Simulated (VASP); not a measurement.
# BW3 (P6_3/mmc) in VASP: a series of runs

BW3 is run at these levels: PBE; tasks: single point, relaxation of cell and atoms.

All numbers are computed with VASP 6.6.1; they aren't measurements. Logs are shortened: lines on timing, memory, paths and dates and some standing lists are left out, and cuts for length are marked.

## (1) The cell of the first run

It takes space group P6_3/mmc (No. 194, hexagonal). The conventional cell has a = 2.897 Å, b = 2.897 Å, c = 13.939 Å, α = 90.00°, β = 90.00°, γ = 120.00°. B (site symmetry -3m) has 6 W at 2.08 Å and 6 B at 2.90 Å within 2.9 Å. Within 3.0 Å of W (site symmetry 3m) lie 3 B at 2.08 Å and 12 W at 2.80 to 2.99 Å. Within 3.7 Å of W (site symmetry -6m2) lie 12 W at 2.80 to 2.90 Å.

The cell was generated, and may not be a known phase.

## (2) Single point, PBE

Input file INCAR:

```
PREC = Accurate
ENCUT = 520
EDIFF = 1E-7
ISMEAR = 0
SIGMA = 0.1
LREAL = F
LASPH = T
NELM = 60
ALGO = Fast
ISIF = 2
LWAVE = F
LCHARG = F
GGA = PE
NBANDS = 55
```

Input file KPOINTS:

```
Automatic mesh
0
Gamma
  6 6 2
```

Input file POSCAR:

```
BW3
1.0
    2.8970601500      0.0000000000      0.0000000000
   -1.4485300700      2.5089276900      0.0000000000
    0.0000000000      0.0000000000     13.9393136300
B W
2 6
Direct
    0.0000000000      0.0000000000      0.0000000000
    0.0000000000      0.0000000000      0.5000000000
    0.3333333300      0.6666666700      0.0888872600
    0.6666666700      0.3333333300      0.5888872600
    0.3333333300      0.6666666700      0.4111127400
    0.6666666700      0.3333333300      0.9111127400
    0.3333333300      0.6666666700      0.7500000000
    0.6666666700      0.3333333300      0.2500000000
```

Potentials or basis: VASP PAW PBE potentials, release 64 (B, W_sv).

Command:

```sh
> cat potpaw_PBE.64/B/POTCAR potpaw_PBE.64/W_sv/POTCAR > POTCAR
> mpirun -np 1 vasp_std > vasp.out
```

OUTCAR:

```text
PREC = Accurate
   ENCUT = 520
   EDIFF = 1E-7
   ISMEAR = 0
   LREAL = F
   LASPH = T
   NELM = 60
   ISIF = 2
   GGA = PE

 ion  position               nearest neighbor table
   1  0.000  0.000  0.000-   3 2.08   6 2.08   6 2.08   3 2.08   6 2.08   3 2.08
   2  0.000  0.000  0.500-   4 2.08   5 2.08   4 2.08   5 2.08   4 2.08   5 2.08
   3  0.333  0.667  0.089-   1 2.08   1 2.08   1 2.08   8 2.80   8 2.80   8 2.80   6 2.99   6 2.99
                             6 2.99
   4  0.667  0.333  0.589-   2 2.08   2 2.08   2 2.08   7 2.80   7 2.80   7 2.80   5 2.99   5 2.99
                             5 2.99
   5  0.333  0.667  0.411-   2 2.08   2 2.08   2 2.08   8 2.80   8 2.80   8 2.80   4 2.99   4 2.99
                             4 2.99
   6  0.667  0.333  0.911-   1 2.08   1 2.08   1 2.08   7 2.80   7 2.80   7 2.80   3 2.99   3 2.99
                             3 2.99
   7  0.333  0.667  0.750-   4 2.80   6 2.80   4 2.80   6 2.80   4 2.80   6 2.80
   8  0.667  0.333  0.250-   3 2.80   5 2.80   3 2.80   5 2.80   3 2.80   5 2.80

  LATTYP: Found a hexagonal cell.
 ALAT       =     2.8970601500
 C/A-ratio  =     4.8115375271

  Lattice vectors:

 A1 = (   2.8970601500,   0.0000000000,   0.0000000000)
 A2 = (  -1.4485300700,   2.5089276900,   0.0000000000)
 A3 = (   0.0000000000,   0.0000000000,  13.9393136300)

Analysis of symmetry for initial positions (statically):
=====================================================================
 Subroutine PRICEL returns:
 Original cell was already a primitive cell.

 Routine SETGRP: Setting up the symmetry group for a
 hexagonal supercell.

 Subroutine GETGRP returns: Found 24 space group operations
 (whereof 12 operations were pure point group operations)
 out of a pool of 24 trial point group operations.

The static configuration has the point symmetry D_3d.
 The point group associated with its full space group is D_6h.

Analysis of symmetry for dynamics (positions and initial velocities):
=====================================================================
 Subroutine PRICEL returns:
 Original cell was already a primitive cell.

 Routine SETGRP: Setting up the symmetry group for a
 hexagonal supercell.

 Subroutine GETGRP returns: Found 24 space group operations
 (whereof 12 operations were pure point group operations)
 out of a pool of 24 trial point group operations.

The dynamic configuration has the point symmetry D_3d.
 The point group associated with its full space group is D_6h.

 Subroutine INISYM returns: Found 24 space group operations
 (whereof 12 operations are pure point group operations),
 and found     1 'primitive' translations

----------------------------------------------------------------------------------------

                                     Primitive cell

  volume of cell :     101.3181

  direct lattice vectors                    reciprocal lattice vectors
     2.897060150  0.000000000  0.000000000     0.345177507  0.199288326  0.000000000
    -1.448530070  2.508927690  0.000000000     0.000000000  0.398576652  0.000000000
     0.000000000  0.000000000 13.939313630     0.000000000  0.000000000  0.071739544

  length of vectors
     2.897060150  2.897060151 13.939313630     0.398576653  0.398576652  0.071739544

  position of ions in fractional coordinates (direct lattice)
     0.000000000  0.000000000  0.000000000
     0.000000000  0.000000000  0.500000000
     0.333333330  0.666666670  0.088887260
     0.666666670  0.333333330  0.588887260
     0.333333330  0.666666670  0.411112740
     0.666666670  0.333333330  0.911112740
     0.333333330  0.666666670  0.750000000
     0.666666670  0.333333330  0.250000000

  ion indices of the primitive-cell ions
   primitive index   ion index
                 1           1
                 2           2
                 3           3
                 4           4
                 5           5
                 6           6
                 7           7
                 8           8

[... 49 lines left out ...]
   LHFCALC =     F    Hartree Fock is set to
   AEXX    =    0.0000 exact exchange contribution
   IVDW    =     0    specifies the selected vdW correction
   LEPSILON=     F    determine dielectric tensor
   LRPA    =     F    only Hartree local field effects (RPA)
 non-spin polarized calculation
 RMM-DIIS sequential band-by-band and
 Gauss-broadening in eV      SIGMA  =   0.10
  energy-cutoff  :      520.00
  volume of cell :      101.32
 maximum number of plane-waves:      2787
 NGX is ok and might be reduce to    24

 number of electron      90.0000003 magnetization

 Free energy of the ion-electron system (eV)
  ---------------------------------------------------
  ext. energy  EPLUGINS =         0.00000000
  ---------------------------------------------------
  free energy    TOTEN  =       -89.43406095 eV

  energy without entropy =      -89.41739503  energy(sigma->0) =      -89.42572799

 E-fermi :  11.4690     XC(G=0): -13.8117

 val. band max:       11.4398939653   @ k =   0.5000  -0.0000   0.5000
 cond. band min:      11.5357839020   @ k =   0.1667   0.0000   0.5000
 fundamental gap:      0.0958899367
 Fermi energy:        11.4690382297

 k-point     1 :       0.0000    0.0000    0.0000
  band No.  band energies     occupation
      1     -62.2454      2.00000
      2     -62.2311      2.00000
      3     -62.2161      2.00000
      4     -62.1987      2.00000
      5     -62.0734      2.00000
      6     -62.0700      2.00000
[... 47 lines left out ...]
     54      13.5163      0.00000
     55      14.0691      0.00000

 k-point     2 :       0.1667    0.0000    0.0000
  band No.  band energies     occupation
      1     -62.2254      2.00000
      2     -62.2140      2.00000
      3     -62.1990      2.00000
      4     -62.1852      2.00000
      5     -62.0617      2.00000
      6     -62.0592      2.00000
[... 47 lines left out ...]
     54      13.1478      0.00000
     55      14.7442      0.00000
[... 636 lines left out ...]
     54      15.6139      0.00000
     55      16.4237      0.00000

 k-point    14 :       0.3333    0.3333    0.5000
  band No.  band energies     occupation
      1     -62.1456      2.00000
      2     -62.1456      2.00000
      3     -62.1456      2.00000
      4     -62.1456      2.00000
      5     -62.0224      2.00000
      6     -62.0224      2.00000
[... 47 lines left out ...]
     54      15.2609      0.00000
     55      15.3122      0.00000

------------------------ aborting loop because EDIFF is reached ----------------------------------------

  FORCE on cell =-STRESS in cart. coord.  units (eV):
  Direction    XX          YY          ZZ          XY          YZ          ZX
  --------------------------------------------------------------------------------------
  -------------------------------------------------------------------------------------
  Total       24.1625832     24.1625833     20.4711703      0.0000000      0.0000000      0.0000000
  in kB      382.0910790    382.0910802    323.7175221      0.0000008      0.0000000      0.0000000
  external PRESSURE =     362.6332271 kB  Pullay stress =       0.0000000 kB

 VOLUME and BASIS-vectors are now :
 -----------------------------------------------------------------------------
  energy-cutoff  :      520.00
  volume of cell :      101.32
      direct lattice vectors                 reciprocal lattice vectors
     2.897060150  0.000000000  0.000000000     0.345177507  0.199288326  0.000000000
    -1.448530070  2.508927690  0.000000000     0.000000000  0.398576652  0.000000000
     0.000000000  0.000000000 13.939313630     0.000000000  0.000000000  0.071739544

 POSITION                                       TOTAL-FORCE (eV/Angst)
 -----------------------------------------------------------------------------------
      0.00000      0.00000      0.00000         0.000000      0.000000      0.000000
      0.00000      0.00000      6.96966         0.000000      0.000000      0.000000
     -0.00000      1.67262      1.23903        -0.000000      0.000000      0.991879
      1.44853      0.83631      8.20868         0.000000     -0.000000      0.991879
     -0.00000      1.67262      5.73063        -0.000000     -0.000000     -0.991879
      1.44853      0.83631     12.70029        -0.000000      0.000000     -0.991879
     -0.00000      1.67262     10.45449         0.000000     -0.000000      0.000000
      1.44853      0.83631      3.48483        -0.000000      0.000000      0.000000
 -----------------------------------------------------------------------------------
    total drift:                                0.000000     -0.000000      0.000000

  FREE ENERGIE OF THE ION-ELECTRON SYSTEM (eV)
  ---------------------------------------------------
  free  energy   TOTEN  =       -89.4340609459 eV

  energy  without entropy=      -89.4173950290  energy(sigma->0) =      -89.42572799
```

Run time: 2.3 min. Hardware: 1 thread of Intel Xeon 8481C, shared host; peak memory 0.26 GiB.

Results:

* Free energy: -89.4341 eV
* Pressure: 36.3 GPa
* Largest force: 0.992 eV/Å
* Band gap on the k mesh: zero (bands 45 and 46 overlap by 1.30 eV)

Forces on the atoms (eV/Å):
```
B    0.000  0.000  0.000
B    0.000  0.000  0.000
W    0.000  0.000  0.992
W    0.000  0.000  0.992
W    0.000  0.000 -0.992
W    0.000  0.000 -0.992
W    0.000  0.000  0.000
W    0.000  0.000  0.000
```

Stress tensor (GPa, compression positive):
```
38.21  0.00  0.00
 0.00 38.21  0.00
 0.00  0.00 32.37
```

Caveat: the k points lie up to 0.42 Å⁻¹ apart, too coarse for converged energies and pressures of a metal; spin-orbit coupling is left out, which moves the levels of the heavy elements.

## (3) Single point, PBE

This run uses another cell than the first one, of 13.96 Å³/atom.

Input file INCAR:

```
PREC = Accurate
ENCUT = 520
EDIFF = 1E-7
ISMEAR = 0
SIGMA = 0.1
LREAL = False
LASPH = True
NELM = 100
ALGO = Fast
ISIF = 2
LWAVE = False
LCHARG = False
GGA = PE
NBANDS = 55
```

Input file KPOINTS:

```
regular mesh
0
Gamma
  6 6 2
```

Input file POSCAR:

```
BW3
1.0
    3.0168450804     -0.0000000030      0.0000000000
   -1.5084225376      2.6126644804      0.0000000000
    0.0000000000      0.0000000000     14.1715099015
B W
2 6
Direct
    0.0000000000      0.0000000000      0.0000000000
    0.0000000000      0.0000000000      0.5000000000
    0.3333333333      0.6666666667      0.0901861564
    0.6666666667      0.3333333333      0.5901861564
    0.3333333333      0.6666666667      0.4098138436
    0.6666666667      0.3333333333      0.9098138436
    0.3333333333      0.6666666667      0.7500000000
    0.6666666667      0.3333333333      0.2500000000
```

Potentials or basis: VASP PAW PBE potentials, release 64 (B, W_sv).

Command:

```sh
> cat potpaw_PBE.64/B/POTCAR potpaw_PBE.64/W_sv/POTCAR > POTCAR
> mpirun -np 1 vasp_std > vasp.out
```

Wall time 2.4 min (1 thread of Intel Xeon 8481C, shared host); peak memory 0.27 GiB.

It converged, with:

```
Free energy            : -90.5924 eV
Pressure               : 0.6 GPa
Largest force          : 0.036 eV/Å
Band gap on the k mesh : zero (bands 45 and 46 overlap by 1.36 eV)
```

Forces on the atoms (eV/Å):
```
B    0.000  0.000  0.000
B    0.000  0.000  0.000
W    0.000  0.000  0.036
W    0.000  0.000  0.036
W    0.000  0.000 -0.036
W    0.000  0.000 -0.036
W    0.000  0.000  0.000
W    0.000  0.000  0.000
```

Levels at points of the mesh, in eV from the Fermi level:
```
           k point  band 41  band 42  band 43  band 44  band 45  band 46  band 47  band 48  band 49  band 50
(0.00, 0.00, 0.00)    -0.80    -0.70    -0.50    -0.50    -0.24    -0.21    -0.19    -0.19     0.34     0.34
(0.50, 0.00, 0.00)    -0.42    -0.26    -0.21     0.25     0.54     1.10     1.60     2.25     2.38     3.41
(0.00, 0.00, 0.50)    -0.56    -0.56    -0.42    -0.42    -0.42    -0.42    -0.39    -0.39     0.81     0.81
(0.50, 0.00, 0.50)    -0.10    -0.10     0.09     0.09     0.24     0.24     2.30     2.30     2.93     2.93
```

Caveat: the k points lie up to 0.40 Å⁻¹ apart, too coarse for converged energies and pressures of a metal; spin-orbit coupling is left out, which moves the levels of the heavy elements.

## (4) Relaxation of cell and atoms, PBE

Input file INCAR:

```
ALGO = Fast ; EDIFF = 1E-6
EDIFFG = -0.04 ; ENCUT = 600
GGA = PE ; IBRION = 2
ISIF = 3 ; ISMEAR = 0
LASPH = True ; LCHARG = False
LREAL = False ; LWAVE = False
NELM = 100 ; NSW = 90
PREC = Accurate ; SIGMA = 0.1
```

Input file KPOINTS:

```
k-points
0
Gamma
  6 6 2
```

Input file POSCAR:

```
BW3
1.0
    2.8970601500      0.0000000000      0.0000000000
   -1.4485300700      2.5089276900      0.0000000000
    0.0000000000      0.0000000000     13.9393136300
B W
2 6
Direct
    0.0000000000      0.0000000000      0.0000000000
    0.0000000000      0.0000000000      0.5000000000
    0.3333333300      0.6666666700      0.0888872600
    0.6666666700      0.3333333300      0.5888872600
    0.3333333300      0.6666666700      0.4111127400
    0.6666666700      0.3333333300      0.9111127400
    0.3333333300      0.6666666700      0.7500000000
    0.6666666700      0.3333333300      0.2500000000
```

Command:

```sh
> cat potpaw_PBE.64/B/POTCAR potpaw_PBE.64/W_sv/POTCAR > POTCAR
> mpirun -np 1 vasp_std > vasp.out
```

Run time: 16 min. Hardware: 1 thread of Intel Xeon 8481C, shared host; peak memory 0.3 GiB.

It converged, with:

```
Free energy                           : -90.5912 eV
Relaxed volume                        : 13.99 Å³/atom
Relaxed cell                          : a = 3.019 Å, b = 3.019 Å, c = 14.181 Å, α = 90.00°, β = 90.00°, γ = 120.00°
Space group after relaxing (to 0.1 Å) : P6_3/mmc (No. 194)
Pressure after relaxing               : -0.1 GPa
Largest force after relaxing          : 0.017 eV/Å
Band gap on the k mesh                : zero (bands 45 and 46 overlap by 1.36 eV)
```

Forces in eV/Å, atoms in the order of the input:
```
B    0.000  0.000  0.000
B    0.000  0.000  0.000
W    0.000  0.000  0.017
W    0.000  0.000  0.017
W    0.000  0.000 -0.017
W    0.000  0.000 -0.017
W    0.000  0.000  0.000
W    0.000  0.000  0.000
```

Stress tensor (GPa, compression positive):
```
-0.08  0.00  0.00
 0.00 -0.08  0.00
 0.00  0.00 -0.17
```

Final structure:
```xyz
8
Lattice="3.0193 0.0000 0.0000 -1.5097 2.6148 0.0000 0.0000 0.0000 14.1808" Properties=species:S:1:pos:R:3 pbc="T T T"
B    -1.5097    2.6148   14.1808
B    -1.5097    2.6148    7.0904
W     0.0000    1.7432    1.2796
W     1.5097    0.8716    8.3700
W     0.0000    1.7432    5.8108
W     1.5097    0.8716   12.9012
W     0.0000    1.7432   10.6356
W     1.5097    0.8716    3.5452
```

Levels at points of the mesh, in eV from the Fermi level:
```
           k point  band 42  band 43  band 44  band 45  band 46  band 47  band 48  band 49
(0.00, 0.00, 0.00)    -0.70    -0.50    -0.50    -0.24    -0.21    -0.19    -0.19     0.34
(0.50, 0.00, 0.00)    -0.25    -0.21     0.25     0.53     1.09     1.60     2.24     2.37
(0.00, 0.00, 0.50)    -0.56    -0.42    -0.42    -0.42    -0.42    -0.39    -0.39     0.81
(0.50, 0.00, 0.50)    -0.10     0.08     0.08     0.24     0.24     2.29     2.29     2.92
```

Caveat: the k points lie up to 0.40 Å⁻¹ apart in the final cell, too coarse for converged energies and pressures of a metal; spin-orbit coupling is left out, which moves the levels of the heavy elements.

## (5) Single point, PBE

This run uses another cell than the first one, of 13.96 Å³/atom.

Input file INCAR:

```
SYSTEM = BW3
  ALGO = Fast
  EDIFF = 1E-6
  ENCUT = 520
  GGA = PE
  ISIF = 2
  ISMEAR = 0
  LASPH = .TRUE.
  LCHARG = .FALSE.
  LREAL = .FALSE.
  LWAVE = .FALSE.
  NBANDS = 55
  NELM = 60
  PREC = Accurate
  SIGMA = 0.1
```

Input file KPOINTS:

```
k-points
0
G
  12 12 4
  0 0 0
```

Input file POSCAR:

```
BW3
1.0
    3.0166257324      0.0000000000      0.0000000000
   -1.5083128662      2.6124745180      0.0000000000
    0.0000000000      0.0000000000     14.1697827158
B W
2 6
Direct
    0.0000000000      0.0000000000      0.0000000000
    0.0000000000      0.0000000000      0.5000000000
    0.3333333333      0.6666666667      0.0908211264
    0.6666666667      0.3333333333      0.5908211264
    0.3333333333      0.6666666667      0.4091788736
    0.6666666667      0.3333333333      0.9091788736
    0.3333333333      0.6666666667      0.7500000000
    0.6666666667      0.3333333333      0.2500000000
```

Command:

```sh
> cat potpaw_PBE.64/B/POTCAR potpaw_PBE.64/W_sv/POTCAR > POTCAR
> mpirun -np 1 vasp_std > vasp.out
```

Run time: 7.4 min. Hardware: 1 thread of Intel Xeon 8481C, shared host; peak memory 0.41 GiB.

The run converged. Its results:

```
Free energy            : -90.6134 eV
Pressure               : 0.4 GPa
Largest force          : 0.011 eV/Å
Band gap on the k mesh : zero (bands 45 and 46 overlap by 1.41 eV)
```

Forces in eV/Å, atoms in the order of the input:
```
B    0.000  0.000  0.000
B    0.000  0.000  0.000
W    0.000  0.000  0.011
W    0.000  0.000  0.011
W    0.000  0.000 -0.011
W    0.000  0.000 -0.011
W    0.000  0.000  0.000
W    0.000  0.000  0.000
```

Levels at points of the mesh, in eV from the Fermi level:
| k point | band 42 | band 43 | band 44 | band 45 | band 46 | band 47 | band 48 | band 49 |
| --- | --- | --- | --- | --- | --- | --- | --- | --- |
| (0.00, 0.00, 0.00) | -0.68 | -0.53 | -0.53 | -0.23 | -0.22 | -0.22 | -0.19 | 0.33 |
| (0.50, 0.00, 0.00) | -0.25 | -0.22 | 0.24 | 0.53 | 1.08 | 1.55 | 2.16 | 2.27 |
| (0.00, 0.00, 0.50) | -0.54 | -0.46 | -0.46 | -0.46 | -0.46 | -0.38 | -0.38 | 0.80 |
| (0.50, 0.00, 0.50) | -0.11 | 0.05 | 0.05 | 0.24 | 0.24 | 2.21 | 2.21 | 2.90 |

Caveat: spin-orbit coupling is left out, which moves the levels of the heavy elements.

## (6) Overview

```tsv
task	cell	k mesh	cutoff (eV)	gap on the mesh (eV)	pressure (GPa)	largest force (eV/Å)
single point	a = 2.897, b = 2.897, c = 13.939 Å, angles 90.0, 90.0, 120.0°, 8 atoms, atomic positions A	6 × 6 × 2	520	none	36.3	0.99
single point	a = 3.017, b = 3.017, c = 14.172 Å, angles 90.0, 90.0, 120.0°, 8 atoms, atomic positions B	6 × 6 × 2	520	none	0.6	0.04
relaxation of cell and atoms	relaxed from a = 2.897, b = 2.897, c = 13.939 Å, angles 90.0, 90.0, 120.0°, 8 atoms, atomic positions A	6 × 6 × 2	600	none	-0.1	0.02
single point	a = 3.017, b = 3.017, c = 14.170 Å, angles 90.0, 90.0, 120.0°, 8 atoms, atomic positions C	12 × 12 × 4	520	none	0.4	0.01
```

Alike in all rows: level PBE; potentials or basis VASP PAW PBE potentials, release 64 (B, W_sv); no spin polarisation; smearing gaussian 0.1 eV.

Caveats: some runs use coarse meshes; spin-orbit coupling is left out, which moves the levels of the heavy elements.

Total energies depend on the potentials used, so only differences within one code and one set of settings carry meaning.

The gap in the log of VASP goes by the Fermi energy; the results here count the filled bands.